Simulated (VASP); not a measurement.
Si5H2F, 32 atoms in the cell. The cell holds a slab with vacuum, 32 atoms: a = 7.679 Å, b = 7.679 Å, c = 18.798 Å, α = 90.00°, β = 90.00°, γ = 90.00°. 

| Property | Result |
| --- | --- |
| Program | VASP 6.6.1 |
| Task | single point |
| Functional | PBE |
| Potentials or basis | VASP PAW PBE potentials, release 64 (H, Si, F) |
| Cutoff | 520 eV |
| k mesh | 2 × 2 × 1 |
| Occupations | gaussian, width 0.05 eV |
| Spin | no spin polarisation |
| Dipole correction | no |
| Further INCAR settings | LREAL = Auto; ALGO = Normal; EDIFF = 1e-06; NBANDS = 80; NELMDL = -8 |

Potentials or basis: VASP PAW PBE potentials, release 64 (H, Si, F).

Command:

```bash
$ cat potpaw_PBE.64/H/POTCAR potpaw_PBE.64/Si/POTCAR potpaw_PBE.64/F/POTCAR > POTCAR
$ mpirun -np 1 vasp_std > vasp.out
```

Hardware: 1 thread of Intel Xeon 8259CL (shared host).

Task: How long does it take, and how much memory?

Result: It took 29 min on 1 thread of Intel Xeon 8259CL, with other jobs on the host, peak memory 1.1 GiB. Counts: scf iterations 30, k points 4.
